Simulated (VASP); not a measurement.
Here is a VASP 6.6.1 calculation.

Contents of INCAR:

```
SYSTEM = Al2Cu
PREC = Accurate
ENCUT = 600
EDIFF = 1E-6
ISMEAR = 0
SIGMA = 0.1
LREAL = .FALSE.
LASPH = .TRUE.
NELM = 120
ALGO = Normal
ISIF = 2
LWAVE = .FALSE.
LCHARG = .FALSE.
GGA = CA
NBANDS = 26
GGA_COMPAT = .FALSE.
```

KPOINTS

```
Automatic mesh
0
G
  10 10 10
  0 0 0
```

File POSCAR:

```
Al2Cu
1.0
   -2.9988978300      2.9988978300      2.3927372900
    2.9988978300     -2.9988978300      2.3927372900
    2.9988978300      2.9988978300     -2.3927372900
Al Cu
4 2
Direct
    0.3405987458      0.1594012542      0.5000000000
    0.1594012542      0.6594012542      0.8188025084
    0.8405987458      0.3405987458      0.1811974916
    0.6594012542      0.8405987458      0.5000000000
    0.7500000000      0.7500000000      0.0000000000
    0.2500000000      0.2500000000      0.0000000000
```

Potentials or basis: VASP PAW LDA potentials, release 64 (Al, Cu).

Command:

```sh
$ cat potpaw_LDA.64/Al/POTCAR potpaw_LDA.64/Cu/POTCAR > POTCAR
$ mpirun -np 1 vasp_std > vasp.out
```

Q: Estimate the pressure.

A: -2.1 GPa.

Q: Estimate the largest force.

A: 0.003 eV/Å.

Q: Predict the band gap on the k mesh.

A: Zero (bands 17 and 18 overlap by 4.51 eV).

Forces on the atoms (eV/Å):
```
Al  -0.002  0.002  0.000
Al  -0.002 -0.002  0.000
Al   0.002  0.002  0.000
Al   0.002 -0.002  0.000
Cu   0.000  0.000  0.000
Cu   0.000  0.000  0.000
```

Timing: the LDA single point behind this (6 atoms in its input) took 5.1 min (wall time) on one MPI rank of Intel Xeon 8481C. The host was shared with other jobs.
